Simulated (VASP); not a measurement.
## Nb3WC4: single point with PBE

Crystal: Nb3WC4.

```xyz
8
Lattice="-2.8380 2.8380 2.8380 2.8380 -2.8380 2.8380 2.8380 2.8380 -2.8380" Properties=species:S:1:pos:R:3 pbc="T T T"
Nb    2.8380    0.0000    0.0000
Nb    0.0000    2.8380    0.0000
Nb    0.0000    0.0000    2.8380
W     0.0000    0.0000    0.0000
C     1.1646    1.1646    1.1646
C    -1.6735    1.6735    1.6735
C     1.6735    1.6735   -1.6735
C     1.6735   -1.6735    1.6735
```

The cell was built from a structure type or drawn by symmetry, and may not be a known phase.

```
Program                : VASP 6.6.1
Task                   : single point
Functional             : PBE
Potentials or basis    : VASP PAW PBE potentials, release 64 (Nb_sv, W_sv, C)
Cutoff                 : 600 eV
k mesh                 : 4 × 4 × 4
Occupations            : gaussian, width 0.2 eV
Spin                   : no spin polarisation
Dipole correction      : no
Further INCAR settings : ALGO = Normal; EDIFF = 1e-06; NBANDS = 44
```

```json
{
 "Pressure": "-0.7 GPa",
 "Largest force": "0.048 eV/Å",
 "Band gap on the k mesh": "zero (an odd number of electrons rules out a gap without spin polarisation)"
}
```

Forces on the atoms (eV/Å):
```
Nb   0.000  0.000  0.000
Nb   0.000  0.000  0.000
Nb   0.000  0.000  0.000
W    0.000  0.000  0.000
C    0.028  0.028  0.028
C    0.028 -0.028 -0.028
C   -0.028 -0.028  0.028
C   -0.028  0.028 -0.028
```

Levels at points of the mesh, in eV from the Fermi level:
| k point | band 30 | band 31 | band 32 | band 33 | band 34 | band 35 | band 36 | band 37 | band 38 | band 39 |
| --- | --- | --- | --- | --- | --- | --- | --- | --- | --- | --- |
| (0.00, 0.00, 0.00) | -2.20 | -2.20 | -1.21 | -1.21 | -1.21 | 1.36 | 1.36 | 1.36 | 2.90 | 2.90 |
| (0.50, 0.00, 0.00) | -1.66 | -1.59 | -1.02 | -0.98 | 0.07 | 0.22 | 0.50 | 0.71 | 1.63 | 1.81 |
| (0.50, 0.50, 0.50) | -2.15 | -2.15 | -2.15 | -1.94 | -1.94 | -1.94 | 3.60 | 3.60 | 3.60 | 4.67 |

Run time: 84 s on 1 thread of AMD EPYC 7R13, on a shared host, peak memory 0.22 GiB.

Caveat: the k points lie up to 0.39 Å⁻¹ apart, too coarse for converged energies and pressures of a metal; spin-orbit coupling is left out, which moves the levels of the heavy elements.
